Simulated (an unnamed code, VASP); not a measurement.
One calculation of La2O3, two programs

```
La O
1.0
     3.94041    0.00000    0.00000
    -1.97020    3.41249    0.00000
     0.00000    0.00000    6.18753
La O
2 3
Direct
  0.66667 0.33333 0.75263
  0.33333 0.66667 0.24737
  0.66667 0.33333 0.35470
  0.33333 0.66667 0.64530
  0.00000 0.00000 0.00000
```

Alike in both runs: functional PBE; k mesh 12 × 12 × 4; no spin polarisation.

The unnamed code relaxed the structure, and its values are those at the end. VASP's run is a single point on that final structure, the one shown.

```csv
,VASP,unnamed code
version,VASP 6.6.1,unnamed code
potentials or method,"VASP PAW PBE potentials, release 64 (La, O), cutoff 600 eV","plane waves, PAW"
occupations,"gaussian, width 0.01 eV",fixed
valence electrons in the cell,40,40
```

The unnamed code gave:

- pressure (GPa): 0.0
- rms of the force components (eV/Å): 0.000

Question: Which values does VASP return?

Answer: Pressure (GPa): -0.4; rms of the force components (eV/Å): 0.006.

Spin-orbit coupling is off throughout.
